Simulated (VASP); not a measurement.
Write the native input for VASP 6.6.1 that does the following.

```
Task                   : single point
Functional             : PBE
Potentials or basis    : VASP PAW PBE potentials, release 64 (Pd)
Cutoff                 : 500 eV
k mesh                 : 18 × 18 × 18
Occupations            : gaussian, width 0.1 eV
Spin                   : no spin polarisation
Dipole correction      : no
Further INCAR settings : ALGO = Normal; EDIFF = 1e-06; NBANDS = 11
```

The structure of Pd lies in POSCAR:

```
Pd
1.0
    0.0000000000      1.9710069352      1.9710069352
    1.9710069352      0.0000000000      1.9710069352
    1.9710069352      1.9710069352      0.0000000000
Pd
1
Direct
    0.0000000000      0.0000000000      0.0000000000
```

One way to write it, as run:

INCAR

```
SYSTEM = Pd
  ALGO = Normal
  EDIFF = 1E-6
  ENCUT = 500
  GGA = PE
  GGA_COMPAT = .False.
  ISIF = 2
  ISMEAR = 0
  LASPH = .True.
  LCHARG = .False.
  LREAL = .False.
  LWAVE = .False.
  NBANDS = 11
  NELM = 120
  PREC = Accurate
  SIGMA = 0.1
```

KPOINTS

```
k-points
0
Gamma
  18 18 18
  0 0 0
```

Potentials or basis: VASP PAW PBE potentials, release 64 (Pd).

Launch:

```bash
$ cat potpaw_PBE.64/Pd/POTCAR > POTCAR
$ mpirun -np 1 vasp_std > vasp.out
```

Results of the run:

The pressure is -0.2 GPa and the band gap on the k mesh is zero (bands 5 and 6 overlap by 1.48 eV).

Wall time 19 s on 1 thread of Intel(R) Xeon(R) Processor (Emerald Rapids) (shared host), peak memory 0.15 GiB.
